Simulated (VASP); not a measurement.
Runs of VASP 6.6.1 on GaAs. The structure is that of space group F-43m (No. 216), or close to it. The cells are those of the table. 

| task | level | potentials or basis | cell | k mesh | cutoff (eV) | smearing | grid for exact exchange (PRECFOCK) | second try | share of exact exchange | screening parameter | gap on the mesh (eV) | pressure (GPa) |
| --- | --- | --- | --- | --- | --- | --- | --- | --- | --- | --- | --- | --- |
| single point | HSE06 | VASP PAW PBE potentials, release 64 (As, Ga_d) | a = 3.998 Å, angles 60.0°, 2 atoms | 5 × 5 × 5 | 460 | fermi-dirac 0.05 eV | Normal | timeout | 0.25 | 0.2079 1/Å | 1.43 | 1.0 |
| single point | r2SCAN50 | VASP PAW PBE potentials, release 64 (As_d, Ga_d) | a = 3.944 Å, angles 60.0°, 2 atoms | 4 × 4 × 4 | 440 | fermi-dirac 0.05 eV | Normal | - | 0.5 | - | 4.15 | 2.1 |
| single point | HSE06 | VASP PAW PBE potentials, release 64 (As, Ga_d) | a = 3.998 Å, angles 60.0°, 2 atoms | 6 × 6 × 6 | 520 | gaussian 0.01 eV | Normal | - | 0.25 | 0.2079 1/Å | (a) | 1.0 |
| dielectric tensor | r2SCAN | VASP PAW PBE potentials, release 64 (As, Ga_d) | a = 3.998 Å, angles 60.0°, 2 atoms | 8 × 8 × 8 | 440 | gaussian 0.01 eV | - | timeout | - | - | (c) | - |
| single point | r2SCAN50 | VASP PAW PBE potentials, release 64 (As_d, Ga_d) | a = 4.024 Å, angles 60.0°, 2 atoms | 4 × 4 × 4 | 440 | fermi-dirac 0.05 eV | Normal | - | 0.5 | - | 3.71 | (b) |
| single point | B3LYP | VASP PAW PBE potentials, release 64 (As_d, Ga_d) | a = 3.998 Å, angles 60.0°, 2 atoms | 4 × 4 × 4 | 400 | fermi-dirac 0.05 eV | Normal | - | 0.2 | - | 1.69 | 4.3 |

Alike in all rows: no spin polarisation.

**Question.** Estimate the missing entries.

**Answer.** (a) 1.42; (b) -3.0; (c) 1.00.

Caveats: some runs use coarse meshes; the PAW data sets were made with another functional, which shifts forces and pressure a little; an odd mesh through Γ misses points on the zone boundary, where band edges can lie (at least some runs).

A k mesh can miss the band edges, and the runs leave out spin-orbit coupling on As, Ga.

The runs don't all hold the same shells in valence.

Time and hardware: 6 timed runs behind this (inputs of 2 atoms) took 8 to 24 min of wall time each (median 20 min), on 1 to 8 MPI ranks of various AMD EPYC and Intel Xeon processors. For example: B3LYP single point, 8 min on one MPI rank; HSE06 single point (2 runs), 8.1 to 19 min each on 1 to 8 MPI ranks; r2SCAN50 single point (2 runs), 20 to 24 min each on one MPI rank. Launch command of the longest: `mpirun -np 1 vasp_std > vasp.out`. Each time covers all that its run computed. The hosts were shared with other jobs, which can slow a run.
